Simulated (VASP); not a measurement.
# Si (Fmmm) in VASP: single point with PBEsol

Aim: the single point of Si with PBEsol.

Program: VASP 6.6.1. These are calculated values, not measurements. Logs are shortened: lines on timing, memory, paths and dates and some standing lists are left out, and cuts for length are marked.

## (1) The cell of the first run

It takes space group Fmmm (No. 69, orthorhombic). Conventional cell: a = 3.837 Å, b = 10.587 Å, c = 11.025 Å, α = 90.00°, β = 90.00°, γ = 90.00°. Si (site symmetry m2m) has 4 Si at 2.44 to 2.73 Å within 3.2 Å. Within 3.3 Å of Si (site symmetry mm2) lie 4 Si at 2.48 to 2.73 Å.

## (2) Single point, PBEsol

INCAR

```
ALGO = Fast
EDIFF = 1E-6
ENCUT = 520
GGA = PS
ISIF = 2
ISMEAR = 0
LASPH = True
LCHARG = False
LREAL = False
LWAVE = False
NBANDS = 16
NELM = 80
PREC = Accurate
SIGMA = 0.03
```

KPOINTS

```
k-points
0
Gamma
  10 10 10
```

POSCAR

```
Si
1.0
   -3.8980891428      3.8980891428      1.9186812134
    3.8980891428     -3.8980891428      1.9186812134
    3.7429429690      3.7429429690     -1.9186812134
Si
4
Direct
    0.1787304307      0.1787304307      0.3574608614
    0.8212695693      0.8212695693      0.6425391386
    0.1787304307      0.8212695693      0.0000000000
    0.8212695693      0.1787304307      0.0000000000
```

Potentials or basis: VASP PAW PBE potentials, release 64 (Si).

Started as:

```console
cat potpaw_PBE.64/Si/POTCAR > POTCAR
mpirun -np 1 vasp_std > vasp.out
```

OUTCAR:

```text
EDIFF = 1E-6
   ENCUT = 520
   GGA = PS
   ISIF = 2
   ISMEAR = 0
   LASPH = True
   LREAL = False
   NELM = 80
   PREC = Accurate

 ion  position               nearest neighbor table
   1  0.179  0.179  0.357-   2 2.44   2 2.44   3 2.73   4 2.73
   2  0.821  0.821  0.643-   1 2.44   1 2.44   4 2.73   3 2.73
   3  0.179  0.821  0.000-   4 2.48   4 2.48   2 2.73   1 2.73
   4  0.821  0.179  0.000-   3 2.48   3 2.48   2 2.73   1 2.73

  LATTYP: Found a face centered orthorhombic cell.
 ALAT       =     3.8373624268
 B/A-ratio  =     2.7588328238
 C/A-ratio  =     2.8731873198

  Lattice vectors:

 A1 = (  -0.1551461738,   7.6410321118,   0.0000000000)
 A2 = (  -3.8980891428,   3.8980891428,   1.9186812134)
 A3 = (   3.7429429690,   3.7429429690,   1.9186812134)

Analysis of symmetry for initial positions (statically):
=====================================================================
 Subroutine PRICEL returns:
 Original cell was already a primitive cell.

 Routine SETGRP: Setting up the symmetry group for a
 face centered orthorhombic supercell.

 Subroutine GETGRP returns: Found  8 space group operations
 (whereof  8 operations were pure point group operations)
 out of a pool of  8 trial point group operations.

The static configuration has the point symmetry D_2h.

Analysis of symmetry for dynamics (positions and initial velocities):
=====================================================================
 Subroutine PRICEL returns:
 Original cell was already a primitive cell.

 Routine SETGRP: Setting up the symmetry group for a
 face centered orthorhombic supercell.

 Subroutine GETGRP returns: Found  8 space group operations
 (whereof  8 operations were pure point group operations)
 out of a pool of  8 trial point group operations.

The dynamic configuration has the point symmetry D_2h.

 Subroutine INISYM returns: Found  8 space group operations
 (whereof  8 operations are pure point group operations),
 and found     1 'primitive' translations

----------------------------------------------------------------------------------------

                                     Primitive cell

  volume of cell :     111.9767

  direct lattice vectors                    reciprocal lattice vectors
    -3.898089143  3.898089143  1.918681213     0.002658374  0.130926349  0.260595661
[... 92 lines left out ...]
   EDIFFG = 0.1E-04   stopping-criterion for IOM
   NSW    =      0    number of steps for IOM
   IBRION =     -1    ionic relax: 0-MD 1-quasi-New 2-CG
   NFREE  =      0    steps in history (QN), initial steepest desc. (CG)
   ISIF   =      2    stress and relaxation
   ISYM   =      2    0-nonsym 1-usesym 2-fastsym
   POTIM  = 0.5000    time-step for ionic-motion
   TEBEG  =    0.0;   TEEND  =   0.0 temperature during run
   PSTRESS=    0.0 pullay stress
   NELECT =      16.0000    total number of electrons
   NUPDOWN=      -1.0000    fix difference up-down
   EMIN   =  10.00;   EMAX   =-10.00  energy-range for DOS
   EFERMI =   0.00;   METHOD = LEGACY
   ISMEAR =     0;   SIGMA  =   0.03  broadening in eV -4-tet -1-fermi 0-gaus
   EFERMI_NEDOS =   21; number of points for ismear=-14 and -15
   IALGO  =     68    algorithm
   IMIX   =      4    mixing-type and parameters
     AMIX     =   0.40;   BMIX     =  1.00
     AMIX_MAG =   1.60;   BMIX_MAG =  1.00
  volume/ion in A,a.u.               =      27.99       188.91
  Fermi-wavevector in a.u.,A,eV,Ry     =   0.855866  1.617351  9.966348  0.732506
  Thomas-Fermi vector in A             =   1.972680
   LORBIT       =      0    0 simple, 1 ext, 2 COOP (PROOUT), +10 PAW based schemes
   GGA     = PS    functional components
   LHFCALC =     F    Hartree Fock is set to
   AEXX    =    0.0000 exact exchange contribution
   IVDW    =     0    specifies the selected vdW correction
   LEPSILON=     F    determine dielectric tensor
   LRPA    =     F    only Hartree local field effects (RPA)
 non-spin polarized calculation
 RMM-DIIS sequential band-by-band and
 Gauss-broadening in eV      SIGMA  =   0.03
  energy-cutoff  :      520.00
  volume of cell :      111.98
 maximum number of plane-waves:      3043
 NGX is ok and might be reduce to    48

 number of electron      16.0000001 magnetization

 Free energy of the ion-electron system (eV)
  ---------------------------------------------------
  ext. energy  EPLUGINS =         0.00000000
  ---------------------------------------------------
  free energy    TOTEN  =       -20.75134707 eV

  energy without entropy =      -20.75126048  energy(sigma->0) =      -20.75130377

 E-fermi :   2.9588     XC(G=0):  -8.2172

 val. band max:        2.9526672181   @ k =   0.5000   0.5000   0.5000
 cond. band min:       2.9640808618   @ k =   0.3000   0.3000   0.2000
 fundamental gap:      0.0114136436
 Fermi energy:         2.9587970248

 k-point     1 :       0.0000    0.0000    0.0000
  band No.  band energies     occupation
      1      -7.4094      2.00000
      2      -5.0158      2.00000
      3      -2.1762      2.00000
      4      -1.8845      2.00000
      5       0.1640      2.00000
      6       2.3010      2.00000
[... 433 lines left out ...]
      3      -3.1985      2.00000
      4      -1.5773      2.00000
      5      -0.2577      2.00000
      6       0.8628      2.00000
[... 8 lines left out ...]
     15       8.5078      0.00000
     16       9.4765      0.00000

 [... further k-points ...]

------------------------ aborting loop because EDIFF is reached ----------------------------------------

  FORCE on cell =-STRESS in cart. coord.  units (eV):
  Direction    XX          YY          ZZ          XY          YZ          ZX
  --------------------------------------------------------------------------------------
  -------------------------------------------------------------------------------------
  Total      -10.9148334    -10.9148334     -2.7738236      1.1051185      0.0000000      0.0000000
  in kB     -156.1708237   -156.1708237    -39.6882213     15.8121762      0.0000000      0.0000000
  external PRESSURE =    -117.3432896 kB  Pullay stress =       0.0000000 kB

 VOLUME and BASIS-vectors are now :
 -----------------------------------------------------------------------------
  energy-cutoff  :      520.00
  volume of cell :      111.98
      direct lattice vectors                 reciprocal lattice vectors
    -3.898089143  3.898089143  1.918681213     0.002658374  0.130926349  0.260595661
     3.898089143 -3.898089143  1.918681213     0.130926349  0.002658374  0.260595661
     3.742942969  3.742942969 -1.918681213     0.133584723  0.133584723  0.000000000

 POSITION                                       TOTAL-FORCE (eV/Angst)
 -----------------------------------------------------------------------------------
      1.33796      1.33796      0.00000        -0.355787     -0.355787      0.000000
      2.40499      2.40499      1.91868         0.355787      0.355787     -0.000000
      2.50467     -2.50467      1.91868         0.254949     -0.254949      0.000000
     -2.50467      2.50467      1.91868        -0.254949      0.254949      0.000000
 -----------------------------------------------------------------------------------
    total drift:                               -0.000000     -0.000000      0.000000

  FREE ENERGIE OF THE ION-ELECTRON SYSTEM (eV)
  ---------------------------------------------------
  free  energy   TOTEN  =       -20.7513470652 eV

  energy  without entropy=      -20.7512604846  energy(sigma->0) =      -20.75130377
```

OSZICAR:

```text
N       E                     dE             d eps       ncg     rms          rms(c)
DAV:   1     0.248243556019E+02    0.24824E+02   -0.55411E+03  5472   0.784E+02
DAV:   2    -0.190054607137E+02   -0.43830E+02   -0.39622E+02  7360   0.109E+02
DAV:   3    -0.209895124088E+02   -0.19841E+01   -0.19629E+01  7528   0.222E+01
DAV:   4    -0.210191125811E+02   -0.29600E-01   -0.29592E-01  6880   0.347E+00
DAV:   5    -0.210198642147E+02   -0.75163E-03   -0.75158E-03  7640   0.533E-01    0.495E+00
RMM:   6    -0.208365308416E+02    0.18333E+00   -0.74665E-02  5492   0.109E+00    0.292E+00
RMM:   7    -0.207491083039E+02    0.87423E-01   -0.19554E-01  6480   0.182E+00    0.248E-01
RMM:   8    -0.207502770357E+02   -0.11687E-02   -0.13579E-02  5747   0.677E-01    0.115E-01
RMM:   9    -0.207510362850E+02   -0.75925E-03   -0.35798E-03  6557   0.350E-01    0.122E-01
RMM:  10    -0.207513039138E+02   -0.26763E-03   -0.74048E-04  6190   0.177E-01    0.197E-02
RMM:  11    -0.207513400577E+02   -0.36144E-04   -0.25592E-04  6527   0.102E-01    0.854E-03
RMM:  12    -0.207513463617E+02   -0.63040E-05   -0.65237E-05  6937   0.477E-02    0.756E-03
RMM:  13    -0.207513470194E+02   -0.65774E-06   -0.12266E-05  6304   0.207E-02    0.199E-03
RMM:  14    -0.207513470652E+02   -0.45823E-07   -0.34351E-06  5464   0.110E-02
   1 F= -.20751347E+02 E0= -.20751304E+02  d E =-.865807E-04
```

stdout:

```text
POSCAR found type information on POSCAR Si
 POSCAR found :  1 types and       4 ions
 scaLAPACK will be used
 -----------------------------------------------------------------------------
|                                                                             |
|                                                                             |
|     You enforced a specific xc type in the INCAR file but a different       |
|     I HOPE YOU KNOW WHAT YOU ARE DOING!                                     |
|                                                                             |
 -----------------------------------------------------------------------------

 LDA part: xc-table for (Slater+PW92), standard interpolation
 POSCAR, INCAR and KPOINTS ok, starting setup
 FFT: planning ... GRIDC
 FFT: planning ... GRID_SOFT
 FFT: planning ... GRID
 WAVECAR not read
 entering main loop
```

It took 14 min on 1 thread of Oxide Virtual Turin-like, shared host; peak memory 0.39 GiB.

Results:

| Property | Result |
| --- | --- |
| Free energy | -20.7513 eV |
| Pressure | -11.7 GPa |
| Largest force | 0.503 eV/Å |
| Band gap on the k mesh | zero (bands 8 and 9 overlap by 0.19 eV) |

Forces on the atoms (eV/Å):
```
Si  -0.356 -0.356  0.000
Si   0.356  0.356  0.000
Si   0.255 -0.255  0.000
Si  -0.255  0.255  0.000
```

Levels at points of the mesh, in eV from the Fermi level:
| k point | band 6 | band 7 | band 8 | band 9 | band 10 | band 11 |
| --- | --- | --- | --- | --- | --- | --- |
| (0.00, 0.00, 0.00) | -0.66 | -0.47 | -0.11 | 0.48 | 0.48 | 2.67 |
| (0.50, 0.00, 0.00) | -2.62 | -1.45 | -1.40 | 0.94 | 1.24 | 2.85 |
| (0.50, 0.50, 0.00) | -1.88 | -0.69 | -0.68 | 1.50 | 1.69 | 2.70 |
| (0.00, 0.00, 0.50) | -1.74 | -0.89 | -0.52 | 1.66 | 2.07 | 2.80 |
| (0.50, 0.50, 0.50) | -0.39 | -0.02 | -0.01 | 0.14 | 1.70 | 1.92 |

Caveat: the stress differs along the axes, from -16 to -4 GPa; semilocal functionals underestimate gaps, and a narrow one can read as zero; the PAW data sets were made with another functional, which shifts forces and pressure a little.
